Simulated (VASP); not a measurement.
Set up this calculation in VASP 6.6.1, as the native input.

```yaml
Task: single point
Functional: PBEsol
Potentials_or_basis: VASP PAW PBE potentials, release 64 (Zn)
Cutoff: 520 eV
k_mesh: 24 × 24 × 12
Occupations: gaussian, width 0.1 eV
Spin: no spin polarisation
Dipole_correction: no
Further_INCAR_settings: ALGO = Fast; EDIFF = 1e-06; NBANDS = 19
```

The structure of Zn lies in POSCAR:

```
Zn
1.0
    2.6704841065      0.0000000000      0.0000000000
   -1.3352420532      2.2285065762      0.0000000000
    0.0000000000      0.0000000000      4.8580090256
Zn
2
Direct
    0.3335436185      0.6674661419      0.2500000000
    0.6664563815      0.3325338581      0.7500000000
```

This cell differs from its parent crystal: uniaxial strain along a: +3.0 %.

One way to write it, as run:

INCAR

```
  PREC = Accurate
  ENCUT = 520
  EDIFF = 1E-6
  ISMEAR = 0
  SIGMA = 0.1
  LREAL = False
  LASPH = True
  NELM = 100
  ALGO = Fast
  ISIF = 2
  LWAVE = False
  LCHARG = False
  GGA = PS
  NBANDS = 19
```

KPOINTS

```
regular mesh
0
Gamma
  24 24 12
```

Potentials or basis: VASP PAW PBE potentials, release 64 (Zn).

The run is started by

```sh
$ cat potpaw_PBE.64/Zn/POTCAR > POTCAR
$ mpirun -np 1 vasp_std > vasp.out
```

Results of the run:

```json
{
 "Pressure": "-0.7 GPa",
 "Band gap on the k mesh": "zero (bands 12 and 13 overlap by 4.58 eV)"
}
```

Caveat: the cell differs from its parent crystal (uniaxial strain along a: +3.0 %); the PAW data sets were made with another functional, which shifts forces and pressure a little.

It took 14 min on 1 thread of AMD EPYC 7R43 64-Core Processor (Zen 3), on a shared host, peak memory 0.85 GiB.
